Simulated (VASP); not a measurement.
Here is a VASP 6.6.1 calculation.

The input INCAR:

```
  ALGO = Normal
  EDIFF = 1E-7
  EDIFFG = -0.03
  ENCUT = 500
  GGA = PS
  GGA_COMPAT = False
  IBRION = 2
  ISIF = 3
  ISMEAR = -1
  LASPH = True
  LCHARG = False
  LREAL = False
  LWAVE = False
  NELM = 120
  NELMIN = 4
  NSW = 80
  PREC = Accurate
  SIGMA = 0.05
```

File KPOINTS:

```
k-points
0
Gamma
  6 6 6
```

File POSCAR:

```
Ba
1.0
   -2.5065000000      2.5065000000      2.5065000000
    2.5065000000     -2.5065000000      2.5065000000
    2.5065000000      2.5065000000     -2.5065000000
Ba
1
Direct
    0.0000000000      0.0000000000      0.0000000000
```

Potentials or basis: VASP PAW PBE potentials, release 64 (Ba_sv).

The run is started by

```console
$ cat potpaw_PBE.64/Ba_sv/POTCAR > POTCAR
$ mpirun -np 1 vasp_std > vasp.out
```

**Question.** What does it give for the relaxed cell?

**Answer.** a = 4.258 Å, b = 4.258 Å, c = 4.258 Å, α = 109.47°, β = 109.47°, γ = 109.47°.

**Question.** Predict the band gap on the k mesh.

**Answer.** Zero (bands 5 and 6 overlap by 0.70 eV).

Step by step:
```
step  energy change (eV)  largest force (eV/Å)  pressure (GPa)  volume (Å³)
   1              0.0000                0.0000           -0.51        62.99
   2             -0.0044                0.0000           -0.27        61.18
   3             -0.0060                0.0000           -0.01        59.41
```

Caveat: the PAW data sets were made with another functional, which shifts forces and pressure a little; spin-orbit coupling is left out, which moves the levels of the heavy elements.

Run time: the PBEsol cell relaxation behind this needed 35 s of wall time on one MPI rank of Intel Xeon (Emerald Rapids). The host was shared with other jobs.
